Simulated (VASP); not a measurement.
# InP (gw): single point with PBEsol

Crystal: InP (gw).

```
In P
1.0
     0.01482    2.95401    2.92310
     2.95401    0.01482    2.92310
     2.96883    2.96883    0.00000
In P
1 1
Direct
  0.00085 0.00085 0.99915
  0.24915 0.24915 0.25085
```

```json
{
 "Program": "VASP 6.6.1",
 "Task": "single point",
 "Functional": "PBEsol",
 "Potentials or basis": "VASP PAW PBE potentials, release 64 (In_d, P)",
 "Cutoff": "500 eV",
 "k mesh": "4 × 4 × 4",
 "Occupations": "gaussian, width 0.01 eV",
 "Spin": "no spin polarisation",
 "Dipole correction": "no",
 "Further INCAR settings": "ALGO = Normal; EDIFF = 1e-06; NBANDS = 16"
}
```

```
Pressure               : -0.1 GPa
Band gap on the k mesh : 0.49 eV, direct
```

Forces on the atoms (eV/Å):
```
In   0.000  0.000 -0.003
P    0.000  0.000  0.003
```

Stress tensor (GPa, compression positive):
```
-0.28 -0.42  0.00
-0.42 -0.28  0.00
 0.00  0.00  0.15
```

Levels at points of the mesh, in eV from the valence-band top:
```tsv
k point	band 6	band 7	band 8	band 9	band 10	band 11	band 12	band 13
(0.00, 0.00, 0.00)	-11.49	-0.08	-0.02	0.00	0.49	3.90	3.94	4.01
(0.50, 0.00, 0.00)	-9.77	-5.77	-1.07	-0.97	1.27	4.60	4.69	6.87
(0.50, 0.50, 0.00)	-9.11	-5.77	-2.44	-2.34	1.54	2.06	9.04	9.37
(0.00, 0.00, 0.50)	-9.80	-5.80	-1.00	-0.97	1.36	4.67	4.72	6.88
(0.50, 0.00, 0.50)	-9.14	-5.84	-2.33	-2.33	1.61	2.14	8.92	9.37
```

Wall time 30 s on 1 thread of Intel Xeon 8259CL, with other jobs on the host, peak memory 0.17 GiB.

Caveat: the k points lie up to 0.46 Å⁻¹ apart; the PAW data sets were made with another functional, which shifts forces and pressure a little; spin-orbit coupling is left out, which moves the levels of the heavy elements. PBEsol gaps usually lie below the measured ones, often by a third to a half.
